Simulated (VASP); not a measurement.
# GaN in VASP: single point with PBE+D3(BJ)

Aim: the single point of GaN with PBE+D3(BJ).

All numbers are computed with VASP 6.6.1; they aren't measurements. Logs are shortened: lines on timing, memory, paths and dates and some standing lists are left out, and cuts for length are marked.

## Step 1: The cell of the first run

The cell holds a slab with vacuum, 2 atoms: a = 3.149 Å, b = 3.149 Å, c = 18.200 Å, α = 90.00°, β = 90.00°, γ = 120.00°.

## Step 2: Single point, PBE+D3(BJ)

The input, INCAR:

```
SYSTEM = GaN
ALGO = Normal ; DIPOL = 0.5 0.5 0.413
EDIFF = 1E-6 ; ENCUT = 520
GGA = PE ; GGA_COMPAT = .False.
IDIPOL = 3 ; ISIF = 2
ISMEAR = 0 ; IVDW = 12
LASPH = .True. ; LCHARG = .False.
LDIPOL = .True. ; LREAL = .False.
LWAVE = .False. ; NBANDS = 16
NELM = 120 ; NELMDL = -8
PREC = Accurate ; SIGMA = 0.04
```

The input, KPOINTS:

```
k-points
0
Gamma
  12 12 1
  0 0 0
```

The input, POSCAR:

```
GaN
1.0
    3.1488880277      0.0000000000      0.0000000000
   -1.5744440138      2.7270170256      0.0000000000
    0.0000000000      0.0000000000     18.2000000000
Ga N
1 1
Direct
    0.3333333333      0.6666666667      0.4142719605
    0.6666666667      0.3333333333      0.4126423370
```

Potentials or basis: VASP PAW PBE potentials, release 64 (Ga_d, N).

The run is started by

```bash
> cat potpaw_PBE.64/Ga_d/POTCAR potpaw_PBE.64/N/POTCAR > POTCAR
> mpirun -np 1 vasp_std > vasp.out
```

OUTCAR:

```text
SYSTEM = GaN
   EDIFF = 1E-6
   ENCUT = 520
   GGA = PE
   ISIF = 2
   ISMEAR = 0
   IVDW = 12
   LASPH = .True.
   LREAL = .False.
   NELM = 120
   NELMDL = -8
   PREC = Accurate
 IVDW          = 12

 ion  position               nearest neighbor table
   1  0.333  0.667  0.414-   2 1.82   2 1.82   2 1.82
   2  0.667  0.333  0.413-   1 1.82   1 1.82   1 1.82

  LATTYP: Found a hexagonal cell.
 ALAT       =     3.1488880277
 C/A-ratio  =     5.7798180945

  Lattice vectors:

 A1 = (   3.1488880277,   0.0000000000,   0.0000000000)
 A2 = (  -1.5744440138,   2.7270170256,   0.0000000000)
 A3 = (   0.0000000000,   0.0000000000,  18.2000000000)

Analysis of symmetry for initial positions (statically):
=====================================================================
 Subroutine PRICEL returns:
 Original cell was already a primitive cell.

 Routine SETGRP: Setting up the symmetry group for a
 hexagonal supercell.

 Subroutine GETGRP returns: Found  6 space group operations
 (whereof  6 operations were pure point group operations)
 out of a pool of 24 trial point group operations.

The static configuration has the point symmetry C_3v.

Analysis of symmetry for dynamics (positions and initial velocities):
=====================================================================
 Subroutine PRICEL returns:
 Original cell was already a primitive cell.

 Routine SETGRP: Setting up the symmetry group for a
 hexagonal supercell.

 Subroutine GETGRP returns: Found  6 space group operations
 (whereof  6 operations were pure point group operations)
 out of a pool of 24 trial point group operations.

The dynamic configuration has the point symmetry C_3v.

 Subroutine INISYM returns: Found  6 space group operations
 (whereof  6 operations are pure point group operations),
 and found     1 'primitive' translations

----------------------------------------------------------------------------------------

                                     Primitive cell

  volume of cell :     156.2847

  direct lattice vectors                    reciprocal lattice vectors
     3.148888028  0.000000000  0.000000000     0.317572423  0.183350524  0.000000000
    -1.574444014  2.727017026  0.000000000     0.000000000  0.366701048  0.000000000
     0.000000000  0.000000000 18.200000000     0.000000000  0.000000000  0.054945055

  length of vectors
     3.148888028  3.148888028 18.200000000     0.366701048  0.366701048  0.054945055

  position of ions in fractional coordinates (direct lattice)
     0.333333333  0.666666667  0.414271961
     0.666666667  0.333333333  0.412642337

  ion indices of the primitive-cell ions
   primitive index   ion index
                 1           1
                 2           2

----------------------------------------------------------------------------------------

 KPOINTS: k-points

Automatic generation of k-mesh.
 Grid dimensions read from file:
 generate k-points for:   12   12    1

 Generating k-lattice:

  Cartesian coordinates                     Fractional coordinates (reciprocal lattice)
     0.026464369  0.015279210  0.000000000     0.083333333  0.000000000  0.000000000
     0.000000000  0.030558421  0.000000000     0.000000000  0.083333333  0.000000000
     0.000000000  0.000000000  0.054945055     0.000000000  0.000000000  1.000000000

  Length of vectors
     0.030558421  0.030558421  0.054945055

  Shift w.r.t. Gamma in fractional coordinates (k-lattice)
     0.000000000  0.000000000  0.000000000

 Subroutine IBZKPT returns following result:
 ===========================================

 Found     19 irreducible k-points:

 Following reciprocal coordinates:
            Coordinates               Weight
  0.000000  0.000000  0.000000      1.000000
  0.083333 -0.000000  0.000000      6.000000
  0.166667 -0.000000  0.000000      6.000000
  0.250000  0.000000  0.000000      6.000000
  0.333333  0.000000  0.000000      6.000000
  0.416667 -0.000000  0.000000      6.000000
[... 11 lines left out ...]
  0.333333  0.250000  0.000000     12.000000
  0.333333  0.333333  0.000000      2.000000
   k-points           NKPTS =     19   k-points in BZ     NKDIM =     19   number of bands    NBANDS=     16
   number of dos      NEDOS =    301   number of ions     NIONS =      2
   total plane-waves  NPLWV =  80640
   dimension x,y,z NGX =    24 NGY =   24 NGZ =  140
   dimension x,y,z NGXF=    48 NGYF=   48 NGZF=  280
   ions per type =               1   1
   NGX,Y,Z   is equivalent  to a cutoff of  12.67, 12.67, 12.79 a.u.
   NGXF,Y,Z  is equivalent  to a cutoff of  25.34, 25.34, 25.58 a.u.
 SYSTEM =  GaN
   PREC   = accura    normal or accurate (medium, high low for compatibility)
   ISTART =      0    job   : 0-new  1-cont  2-samecut
   ICHARG =      2    charge: 1-file 2-atom 10-const
   ISPIN  =      1    spin polarized calculation?
   LNONCOLLINEAR =      F non collinear calculations
   LSORBIT =      F    spin-orbit coupling
   LASPH  =      T    aspherical Exc in radial PAW
   ENCUT  =  520.0 eV  38.22 Ry    6.18 a.u.   5.85  5.85 33.84*2*pi/ulx,y,z
   NELM   =    120;   NELMIN=  2; NELMDL= -8     # of ELM steps
   EDIFF  = 0.1E-05   stopping-criterion for ELM
   LREAL  =      F    real-space projection
   EDIFFG = 0.1E-04   stopping-criterion for IOM
   NSW    =      0    number of steps for IOM
   IBRION =     -1    ionic relax: 0-MD 1-quasi-New 2-CG
   NFREE  =      0    steps in history (QN), initial steepest desc. (CG)
   ISIF   =      2    stress and relaxation
   ISYM   =      2    0-nonsym 1-usesym 2-fastsym
   POTIM  = 0.5000    time-step for ionic-motion
   TEBEG  =    0.0;   TEEND  =   0.0 temperature during run
   PSTRESS=    0.0 pullay stress
   NELECT =      18.0000    total number of electrons
   NUPDOWN=      -1.0000    fix difference up-down
   EMIN   =  10.00;   EMAX   =-10.00  energy-range for DOS
   EFERMI =   0.00;   METHOD = LEGACY
   ISMEAR =     0;   SIGMA  =   0.04  broadening in eV -4-tet -1-fermi 0-gaus
   EFERMI_NEDOS =   21; number of points for ismear=-14 and -15
   IALGO  =     38    algorithm
   IMIX   =      4    mixing-type and parameters
     AMIX     =   0.40;   BMIX     =  1.00
     AMIX_MAG =   1.60;   BMIX_MAG =  1.00
  volume/ion in A,a.u.               =      78.14       527.33
  Fermi-wavevector in a.u.,A,eV,Ry     =   0.796514  1.505194  8.632010  0.634435
  Thomas-Fermi vector in A             =   1.903052
   LORBIT       =      0    0 simple, 1 ext, 2 COOP (PROOUT), +10 PAW based schemes
   GGA     = PE    functional components
   LHFCALC =     F    Hartree Fock is set to
   AEXX    =    0.0000 exact exchange contribution
   IVDW    =    12    specifies the selected vdW correction
   LEPSILON=     F    determine dielectric tensor
   LRPA    =     F    only Hartree local field effects (RPA)
 non-spin polarized calculation
 Gauss-broadening in eV      SIGMA  =   0.04
  energy-cutoff  :      520.00
  volume of cell :      156.28
 maximum number of plane-waves:      4230
 NGX is ok and might be reduce to    24
   NGX = 11   NGY = 11   NGZ = 67

 number of electron      18.0000008 magnetization

 dipolmoment           0.000000      0.000000     -0.008779 electrons x Angstroem

 Free energy of the ion-electron system (eV)
  ---------------------------------------------------
  ext. energy  EPLUGINS =         0.00000000
  ---------------------------------------------------
  free energy    TOTEN  =       -11.41057315 eV

  energy without entropy =      -11.41057315  energy(sigma->0) =      -11.41057315

 E-fermi :  -3.5718     XC(G=0):  -2.4362

 val. band max:       -3.7933967250   @ k =   0.3333   0.3333   0.0000
 cond. band min:      -1.3054128925   @ k =   0.0000   0.0000   0.0000
 fundamental gap:      2.4879838326
 Fermi energy:        -3.5718145600

 k-point     1 :       0.0000    0.0000    0.0000
  band No.  band energies     occupation
      1     -19.2974      2.00000
      2     -17.0911      2.00000
      3     -17.0911      2.00000
      4     -16.7701      2.00000
      5     -16.7701      2.00000
      6     -16.1326      2.00000
[... 8 lines left out ...]
     15       4.0217      0.00000
     16       4.4648      0.00000

 k-point     2 :       0.0833   -0.0000    0.0000
  band No.  band energies     occupation
      1     -19.2375      2.00000
      2     -17.0933      2.00000
      3     -17.0681      2.00000
      4     -16.7806      2.00000
      5     -16.7716      2.00000
      6     -16.0979      2.00000
[... 8 lines left out ...]
     15       4.1864      0.00000
     16       4.5129      0.00000

 k-point     3 :       0.1667   -0.0000    0.0000
  band No.  band energies     occupation
      1     -19.0769      2.00000
      2     -17.0913      2.00000
      3     -17.0042      2.00000
      4     -16.8087      2.00000
      5     -16.7755      2.00000
      6     -15.9880      2.00000
[... 8 lines left out ...]
     15       4.6254      0.00000
     16       4.6639      0.00000

 k-point     4 :       0.2500    0.0000    0.0000
  band No.  band energies     occupation
      1     -18.8716      2.00000
      2     -17.0685      2.00000
      3     -16.9143      2.00000
      4     -16.8460      2.00000
      5     -16.7808      2.00000
      6     -15.7839      2.00000
[... 8 lines left out ...]
     15       4.9416      0.00000
     16       5.0629      0.00000
[... 229 lines left out ...]
 k-point    17 :       0.2500    0.2500    0.0000
  band No.  band energies     occupation
      1     -18.5238      2.00000
      2     -17.0322      2.00000
      3     -16.8949      2.00000
      4     -16.8157      2.00000
      5     -16.7431      2.00000
      6     -14.9223      2.00000
[... 8 lines left out ...]
     15       6.2106      0.00000
     16       6.3492      0.00000

 k-point    18 :       0.3333    0.2500    0.0000
  band No.  band energies     occupation
      1     -18.4709      2.00000
      2     -17.0168      2.00000
      3     -16.8995      2.00000
      4     -16.8256      2.00000
      5     -16.7297      2.00000
      6     -14.6429      2.00000
[... 8 lines left out ...]
     15       6.8875      0.00000
     16       7.0877      0.00000

 k-point    19 :       0.3333    0.3333    0.0000
  band No.  band energies     occupation
      1     -18.4487      2.00000
      2     -17.0179      2.00000
      3     -16.8966      2.00000
      4     -16.8338      2.00000
      5     -16.7295      2.00000
      6     -14.5258      2.00000
[... 8 lines left out ...]
     15       7.5898      0.00000
     16       7.9458      0.00000

------------------------ aborting loop because EDIFF is reached ----------------------------------------

 vacuum level on the upper side and lower side of the slab       (xc-potential included)        -0.254        -0.079

 Edisp (eV)   -0.18437

 E8    (eV) :    -0.0782

  FORCE on cell =-STRESS in cart. coord.  units (eV):
  Direction    XX          YY          ZZ          XY          YZ          ZX
  --------------------------------------------------------------------------------------
  -------------------------------------------------------------------------------------
  Total       2.03507     2.03507    -0.01723     0.00000    -0.00000     0.00000
  in kB      20.86289    20.86289    -0.17663     0.00000    -0.00000     0.00000
  external pressure =       13.85 kB  Pullay stress =        0.00 kB

 VOLUME and BASIS-vectors are now :
 -----------------------------------------------------------------------------
  energy-cutoff  :      520.00
  volume of cell :      156.28
      direct lattice vectors                 reciprocal lattice vectors
     3.148888028  0.000000000  0.000000000     0.317572423  0.183350524  0.000000000
    -1.574444014  2.727017026  0.000000000     0.000000000  0.366701048  0.000000000
     0.000000000  0.000000000 18.200000000     0.000000000  0.000000000  0.054945055

 POSITION                                       TOTAL-FORCE (eV/Angst)
 -----------------------------------------------------------------------------------
     -0.00000      1.81801      7.53975         0.000000      0.000000     -0.092241
      1.57444      0.90901      7.51009        -0.000000     -0.000000      0.092241
 -----------------------------------------------------------------------------------
    total drift:                                0.000004     -0.000004     -0.000096

  FREE ENERGIE OF THE ION-ELECTRON SYSTEM (eV)
  ---------------------------------------------------
  free  energy   TOTEN  =       -11.5949382134 eV

  energy  without entropy=      -11.5949382134  energy(sigma->0) =      -11.59493821

 vacuum level on the upper side and lower side of the slab         1.278         1.456
```

It took 2.4 min on 1 thread of Intel Xeon (Emerald Rapids), shared host; peak memory 0.28 GiB.

Results:

| Item | Value |
| --- | --- |
| Free energy | -11.5949 eV |
| Largest force | 0.092 eV/Å |
| Band gap on the k mesh | 2.49 eV (least direct gap 2.64 eV) |
| Dispersion energy per atom | -0.092 eV |

Forces on the atoms (eV/Å):
```
Ga   0.000  0.000 -0.092
N    0.000  0.000  0.092
```
